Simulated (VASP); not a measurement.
## Bi2Te2O: single point with PBE

Bi2Te2O:

```
Bi Te O
1.0
    -4.44072    4.44072    0.00000
     4.44072    4.44072    0.00000
     2.22036   -2.22036   -8.31212
Bi Te O
4 4 2
Direct
  0.12490 0.00000 0.24980
  0.62490 0.50000 0.24980
  0.37510 0.50000 0.75020
  0.87510 0.00000 0.75020
  0.34008 0.00000 0.68015
  0.84008 0.50000 0.68015
  0.65992 0.00000 0.31985
  0.15992 0.50000 0.31985
  0.00000 0.00000 0.00000
  0.50000 0.50000 0.00000
```

| Property | Result |
| --- | --- |
| Program | VASP 6.6.1 |
| Task | single point |
| Functional | PBE |
| Potentials or basis | VASP PAW PBE potentials, release 64 (Bi_d, Te, O) |
| Cutoff | 520 eV |
| k mesh | 2 × 2 × 2 |
| Occupations | gaussian, width 0.1 eV |
| Spin | no spin polarisation |

```json
{
 "Pressure": "1.2 GPa",
 "Largest force": "0.634 eV/Å",
 "Band gap on the k mesh": "0.28 eV"
}
```

Forces in eV/Å, atoms in the order of the input:
```
Bi   0.000  0.000  0.209
Bi   0.000  0.000  0.209
Bi   0.000  0.000 -0.209
Bi   0.000  0.000 -0.209
Te   0.000  0.000  0.634
Te   0.000  0.000  0.634
Te   0.000  0.000 -0.634
Te   0.000  0.000 -0.634
O    0.000  0.000  0.000
O    0.000  0.000  0.000
```

Stress tensor (GPa, compression positive):
```
 1.71 -0.07  0.00
-0.07  1.71  0.00
 0.00  0.00  0.17
```

Levels at points of the mesh, in eV from the valence-band top:
```csv
k point,band 46,band 47,band 48,band 49,band 50,band 51
"(0.00, 0.00, 0.00)",-1.11,-0.52,0.00,2.71,3.31,3.64
"(0.50, 0.00, 0.00)",-0.63,-0.39,-0.39,1.12,1.12,1.73
"(0.00, 0.50, 0.00)",-0.78,-0.32,-0.32,1.08,1.08,1.85
"(0.50, 0.50, 0.00)",-0.66,-0.20,-0.20,0.28,0.28,0.71
"(0.00, 0.00, 0.50)",-1.11,-0.52,-0.49,1.76,2.71,3.31
"(0.00, 0.50, 0.50)",-0.71,-0.47,-0.47,1.26,1.26,1.46
```

It took 3.2 min on 1 thread of Intel(R) Xeon(R) Platinum 8488C (Sapphire Rapids) (shared host), peak memory 0.44 GiB.

Caveat: the k points lie up to 0.53 Å⁻¹ apart; spin-orbit coupling is left out, which moves the levels of the heavy elements. A k mesh can miss the band edges.
